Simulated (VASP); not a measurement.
# BaTiO3 in VASP: a series of runs, part 2 of 2

VASP 6.6.1.

## (3) Single point, LDA

This run uses another cell than the first one, of 12.28 Å³/atom.

The input, INCAR:

```
SYSTEM = BaTiO3
PREC = Accurate
ENCUT = 600
EDIFF = 1E-6
ISMEAR = -1
SIGMA = 0.05
LREAL = .False.
LASPH = .True.
NELM = 120
ALGO = Normal
ISIF = 2
LWAVE = .False.
LCHARG = .True.
LELF = .True.
LVHAR = .True.
NBANDS = 51
GGA_COMPAT = .False.
```

The input, KPOINTS:

```
regular mesh
0
Gamma
  6 6 6
  0 0 0
```

The input, POSCAR:

```
BaTiO3
1.0
    2.7875488442     -4.8286373967      0.0002751908
    5.5819271244      0.0039429766     -0.0029762018
    2.7873858439     -1.6099003620      4.5522866713
Ba Ti O
2 2 6
Direct
    1.0044756722      0.9950659091      0.9960098108
    0.5045062786      0.4950686935      0.4959908561
    0.7589008008      0.7319005181      0.7504349990
    0.2589029965      0.2318948560      0.2504365880
   -0.0023621020      0.5112366520      0.9891298341
    0.4976574114      0.0112361197      0.4891119583
    0.5019069050      0.5112358893     -0.0108692349
    1.0019212069      0.0112174611      0.4891419370
    0.4976882416      1.0112297368     -0.0066519677
    0.9977025889      0.5112141645      0.4933652092
```

Potentials or basis: VASP PAW LDA potentials, release 64 (Ba_sv, Ti_sv, O).

Launch:

```console
cat potpaw_LDA.64/Ba_sv/POTCAR potpaw_LDA.64/Ti_sv/POTCAR potpaw_LDA.64/O/POTCAR > POTCAR
mpirun -np 1 vasp_std > vasp.out
```

OUTCAR:

```text
SYSTEM = BaTiO3
   PREC = Accurate
   ENCUT = 600
   EDIFF = 1E-6
   ISMEAR = -1
   LREAL = .False.
   LASPH = .True.
   NELM = 120
   ISIF = 2

 ion  position               nearest neighbor table
   1  0.004  0.995  0.996-  10 2.74   7 2.74   5 2.74   8 2.79   6 2.79   9 2.79   6 2.79   9 2.79
                             8 2.79   5 2.84   7 2.84  10 2.84   3 3.36   4 3.40   4 3.40   4 3.40
   2  0.505  0.495  0.496-   9 2.74   8 2.74   6 2.74   7 2.79  10 2.79   5 2.79   5 2.79  10 2.79
                             7 2.79   6 2.84   8 2.84   9 2.84   4 3.36   3 3.40   3 3.40   3 3.40
   3  0.759  0.732  0.750-   5 1.89   7 1.89  10 1.89   9 2.06   8 2.06   6 2.06   1 3.36   2 3.40
                             2 3.40   2 3.40   1 3.44   1 3.44   1 3.44   2 3.48
   4  0.259  0.232  0.250-   6 1.89   8 1.89   9 1.89  10 2.06   7 2.06   5 2.06   2 3.36   1 3.40
                             1 3.40   1 3.40   2 3.44   2 3.44   2 3.44   1 3.48
   5  0.998  0.511  0.989-   3 1.89   4 2.06   1 2.74   2 2.79   2 2.79   1 2.84
   6  0.498  0.011  0.489-   4 1.89   3 2.06   2 2.74   1 2.79   1 2.79   2 2.84
   7  0.502  0.511  0.989-   3 1.89   4 2.06   1 2.74   2 2.79   2 2.79   1 2.84
   8  0.002  0.011  0.489-   4 1.89   3 2.06   2 2.74   1 2.79   1 2.79   2 2.84
   9  0.498  0.011  0.993-   4 1.89   3 2.06   2 2.74   1 2.79   1 2.79   2 2.84
  10  0.998  0.511  0.493-   3 1.89   4 2.06   1 2.74   2 2.79   2 2.79   1 2.84

  LATTYP: Found a triclinic cell.
 ALAT       =     5.5754970849
 B/A-ratio  =     0.9999181098
 C/A-ratio  =     1.0011536596
 COS(alpha) =     0.0000567540
 COS(beta)  =     0.4993522011
 COS(gamma) =     0.4999840646

  Lattice vectors:

 A1 = (   2.7875488442,  -4.8286373967,   0.0002751908)
 A2 = (   0.0001630003,  -3.2187370347,  -4.5520114805)
 A3 = (   5.5819271244,   0.0039429766,  -0.0029762018)

Analysis of symmetry for initial positions (statically):
=====================================================================
 Subroutine PRICEL returns:
 Original cell was already a primitive cell.

 Routine SETGRP: Setting up the symmetry group for a
 triclinic supercell.

 Subroutine GETGRP returns: Found  1 space group operations
 (whereof  1 operations were pure point group operations)
 out of a pool of  2 trial point group operations.

The static configuration has the point symmetry C_1 .

Analysis of symmetry for dynamics (positions and initial velocities):
=====================================================================
 Subroutine PRICEL returns:
 Original cell was already a primitive cell.

 Routine SETGRP: Setting up the symmetry group for a
 triclinic supercell.

 Subroutine GETGRP returns: Found  1 space group operations
 (whereof  1 operations were pure point group operations)
 out of a pool of  2 trial point group operations.

The dynamic configuration has the point symmetry C_1 .

 Subroutine INISYM returns: Found  1 space group operations
 (whereof  1 operations are pure point group operations),
 and found     1 'primitive' translations

----------------------------------------------------------------------------------------

                                     Primitive cell

  volume of cell :     122.7725

  direct lattice vectors                    reciprocal lattice vectors
[... 86 lines left out ...]
   number of dos      NEDOS =    301   number of ions     NIONS =     10
   total plane-waves  NPLWV = 110592
   dimension x,y,z NGX =    48 NGY =   48 NGZ =   48
   dimension x,y,z NGXF=    96 NGYF=   96 NGZF=   96
   ions per type =               2   2   6
   NGX,Y,Z   is equivalent  to a cutoff of  14.31, 14.30, 14.31 a.u.
   NGXF,Y,Z  is equivalent  to a cutoff of  28.62, 28.59, 28.63 a.u.
 SYSTEM =  BaTiO3
   PREC   = accura    normal or accurate (medium, high low for compatibility)
   ISTART =      0    job   : 0-new  1-cont  2-samecut
   ICHARG =      2    charge: 1-file 2-atom 10-const
   ISPIN  =      1    spin polarized calculation?
   LNONCOLLINEAR =      F non collinear calculations
   LSORBIT =      F    spin-orbit coupling
   LASPH  =      T    aspherical Exc in radial PAW
   ENCUT  =  600.0 eV  44.10 Ry    6.64 a.u.  11.14 11.15 11.14*2*pi/ulx,y,z
   NELM   =    120;   NELMIN=  2; NELMDL= -5     # of ELM steps
   EDIFF  = 0.1E-05   stopping-criterion for ELM
   LREAL  =      F    real-space projection
   EDIFFG = 0.1E-04   stopping-criterion for IOM
   NSW    =      0    number of steps for IOM
   IBRION =     -1    ionic relax: 0-MD 1-quasi-New 2-CG
   NFREE  =      0    steps in history (QN), initial steepest desc. (CG)
   ISIF   =      2    stress and relaxation
   ISYM   =      2    0-nonsym 1-usesym 2-fastsym
   POTIM  = 0.5000    time-step for ionic-motion
   TEBEG  =    0.0;   TEEND  =   0.0 temperature during run
   PSTRESS=    0.0 pullay stress
   NELECT =      80.0000    total number of electrons
   NUPDOWN=      -1.0000    fix difference up-down
   EMIN   =  10.00;   EMAX   =-10.00  energy-range for DOS
   EFERMI =   0.00;   METHOD = LEGACY
   ISMEAR =    -1;   SIGMA  =   0.05  broadening in eV -4-tet -1-fermi 0-gaus
   EFERMI_NEDOS =   21; number of points for ismear=-14 and -15
   IALGO  =     38    algorithm
   IMIX   =      4    mixing-type and parameters
     AMIX     =   0.40;   BMIX     =  1.00
     AMIX_MAG =   1.60;   BMIX_MAG =  1.00
  volume/ion in A,a.u.               =      12.28        82.85
  Fermi-wavevector in a.u.,A,eV,Ry     =   1.419290  2.682069 27.407356  2.014384
  Thomas-Fermi vector in A             =   2.540326
   LORBIT       =      0    0 simple, 1 ext, 2 COOP (PROOUT), +10 PAW based schemes
   GGA     = CA    functional components
   LHFCALC =     F    Hartree Fock is set to
   AEXX    =    0.0000 exact exchange contribution
   IVDW    =     0    specifies the selected vdW correction
   LEPSILON=     F    determine dielectric tensor
   LRPA    =     F    only Hartree local field effects (RPA)
 non-spin polarized calculation
  energy-cutoff  :      600.00
  volume of cell :      122.77
 maximum number of plane-waves:      4108
 NGX is ok and might be reduce to    48

 number of electron      80.0000005 magnetization

 Free energy of the ion-electron system (eV)
  ---------------------------------------------------
  ext. energy  EPLUGINS =         0.00000000
  ---------------------------------------------------
  free energy    TOTEN  =       -88.33109331 eV

  energy without entropy =      -88.33109331  energy(sigma->0) =      -88.33109331

 E-fermi :   4.9348     XC(G=0): -11.9544

 val. band max:        3.8388052729   @ k =   0.0000   0.0000   0.0000
 cond. band min:       5.9241936550   @ k =   0.0000   0.0000   0.0000
 fundamental gap:      2.0853883821
 Fermi energy:         4.9347916886

 k-point     1 :       0.0000    0.0000    0.0000
  band No.  band energies     occupation
      1     -51.6934      2.00000
      2     -51.6891      2.00000
      3     -28.4194      2.00000
      4     -28.4191      2.00000
      5     -28.4114      2.00000
      6     -28.3601      2.00000
[... 1285 lines left out ...]
     50      11.0455      0.00000
     51      11.1993      0.00000

 [... further k-points ...]

------------------------ aborting loop because EDIFF is reached ----------------------------------------

  FORCE on cell =-STRESS in cart. coord.  units (eV):
  Direction    XX          YY          ZZ          XY          YZ          ZX
  --------------------------------------------------------------------------------------
  -------------------------------------------------------------------------------------
  Total        1.7837826      1.8070704      1.8145050     -0.0223068      0.0109176      0.0160828
  in kB       23.2783064     23.5822110     23.6792322     -0.2911030      0.1424743      0.2098806
  external PRESSURE =      23.5132499 kB  Pullay stress =       0.0000000 kB

 VOLUME and BASIS-vectors are now :
 -----------------------------------------------------------------------------
  energy-cutoff  :      600.00
  volume of cell :      122.77
      direct lattice vectors                 reciprocal lattice vectors
     2.787548844 -4.828637397  0.000275191     0.000107175 -0.207040067 -0.073284624
     5.581927124  0.003942977 -0.002976202     0.179037628  0.103353386 -0.073074989
     2.787385844 -1.609900362  4.552286671     0.000117045  0.000080086  0.219626476

 POSITION                                       TOTAL-FORCE (eV/Angst)
 -----------------------------------------------------------------------------------
      8.34313     -1.62116      4.53116         0.027101      0.014977     -0.011731
      5.55229     -3.23262      2.25656         0.026606      0.016129     -0.010861
      8.29264     -4.86970      3.41423         0.072128      0.042408     -0.030098
      2.71419     -1.65241      1.13944         0.072590      0.042758     -0.030306
      8.39174     -6.40762      4.50156        -0.011140     -0.045093      0.031665
      2.81331     -3.19038      2.22668        -0.011202     -0.044983      0.031681
      7.00986     -4.01391      4.50142        -0.044184      0.012236      0.031824
      1.43140     -0.79670      2.22668        -0.043944      0.012448      0.031620
      4.21886     -4.00230      4.52211        -0.043908     -0.025593     -0.021758
      7.00990     -5.60980      2.24469        -0.044046     -0.025287     -0.022037
 -----------------------------------------------------------------------------------
    total drift:                               -0.000153     -0.000081     -0.000022

  FREE ENERGIE OF THE ION-ELECTRON SYSTEM (eV)
  ---------------------------------------------------
  free  energy   TOTEN  =       -88.3310933058 eV

  energy  without entropy=      -88.3310933056  energy(sigma->0) =      -88.33109331
```

It took 51 min on 1 thread of Oxide Virtual Turin-like, shared host; peak memory 0.72 GiB.

What came out:

| Item | Value |
| --- | --- |
| Free energy | -88.3311 eV |
| Pressure | 2.4 GPa |
| Largest force | 0.090 eV/Å |
| Band gap on the k mesh | 2.09 eV |

Forces in eV/Å, atoms in the order of the input:
```
Ba   0.027  0.015 -0.012
Ba   0.027  0.016 -0.011
Ti   0.072  0.042 -0.030
Ti   0.073  0.043 -0.030
O   -0.011 -0.045  0.032
O   -0.011 -0.045  0.032
O   -0.044  0.012  0.032
O   -0.044  0.012  0.032
O   -0.044 -0.026 -0.022
O   -0.044 -0.025 -0.022
```

Caveat: spin-orbit coupling is left out, which moves the levels of the heavy elements. A k mesh can miss the band edges.
